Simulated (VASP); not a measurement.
ScWSe2O2: single point with PBE

Crystal: ScWSe2O2.

```xyz
6
Lattice="-2.7396 2.7396 3.7701 2.7396 -2.7396 3.7701 2.7396 2.7396 -3.7701" Properties=species:S:1:pos:R:3 pbc="T T T"
Sc    0.0000    0.0000    3.7701
W     0.0000    0.0000    0.0000
Se    2.7396    0.0000    1.8850
Se    0.0000    2.7396    1.8850
O     0.0000    0.0000    5.7306
O     0.0000    0.0000    1.8096
```

The cell was generated, and may not be a known phase.

```json
{"Program": "VASP 6.6.1", "Task": "single point", "Functional": "PBE", "Potentials or basis": "VASP PAW PBE potentials, release 64 (Sc_sv, W_sv, Se, O)", "Cutoff": "600 eV", "k mesh": "3 × 3 × 3", "Occupations": "gaussian, width 0.15 eV", "Spin": "no spin polarisation", "Dipole correction": "no", "Further INCAR settings": "ALGO = Normal; EDIFF = 1e-06; NBANDS = 34"}
```

```
Pressure               : 1.1 GPa
Largest force          : 0.181 eV/Å
Band gap on the k mesh : zero (an odd number of electrons rules out a gap without spin polarisation)
```

Forces on the atoms (eV/Å):
```
Sc   0.000  0.000  0.000
W    0.000  0.000  0.000
Se   0.000  0.000  0.000
Se   0.000  0.000  0.000
O    0.000  0.000 -0.181
O    0.000  0.000  0.181
```

Stress tensor (GPa, compression positive):
```
0.65 0.00 0.00
0.00 0.65 0.00
0.00 0.00 1.87
```

Levels at points of the mesh, in eV from the Fermi level:
```csv
k point,band 20,band 21,band 22,band 23,band 24,band 25,band 26,band 27,band 28,band 29
"(0.00, 0.00, 0.00)",-1.06,-1.05,-0.72,-0.10,-0.10,0.16,0.16,0.79,1.22,1.22
```

Run time: 55 s on 1 thread of Intel Xeon 8481C, on a shared host, peak memory 0.34 GiB.

Caveat: the k points lie up to 0.47 Å⁻¹ apart, too coarse for converged energies and pressures of a metal; spin-orbit coupling is left out, which moves the levels of the heavy elements; an odd number of electrons without spin polarisation forces a metal; a magnetic or distorted state may lie lower.
